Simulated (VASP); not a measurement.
BaTiO3, 5 atoms in the cell. The typed cell holds 5 atoms: a = 4.061 Å, b = 4.060 Å, c = 4.059 Å, α = 89.71°, β = 90.30°, γ = 90.30°. 

| Property | Result |
| --- | --- |
| Program | VASP 6.6.1 |
| Task | single point |
| Functional | PBE |
| Potentials or basis | VASP PAW PBE potentials, release 64 (Ba_sv, Ti_sv, O) |
| Cutoff | 520 eV |
| k mesh | 6 × 6 × 6 |
| Occupations | fermi-dirac, width 0.05 eV |
| Spin | no spin polarisation |
| Dipole correction | no |
| Further INCAR settings | ALGO = Normal; EDIFF = 1e-06; NBANDS = 28 |

Potentials or basis: VASP PAW PBE potentials, release 64 (Ba_sv, Ti_sv, O).

Launch:

```sh
$ cat potpaw_PBE.64/Ba_sv/POTCAR potpaw_PBE.64/Ti_sv/POTCAR potpaw_PBE.64/O/POTCAR > POTCAR
$ mpirun -np 1 vasp_std > vasp.out
```

Hardware: 1 thread of Intel(R) Xeon(R) Platinum 8488C (Sapphire Rapids), with other jobs on the host.

Problem. How long does it take, and how much memory?

Solution. Wall time 3 min on 1 thread of Intel(R) Xeon(R) Platinum 8488C (Sapphire Rapids) (shared host), peak memory 0.32 GiB. Counts: scf iterations 15, k points 112.
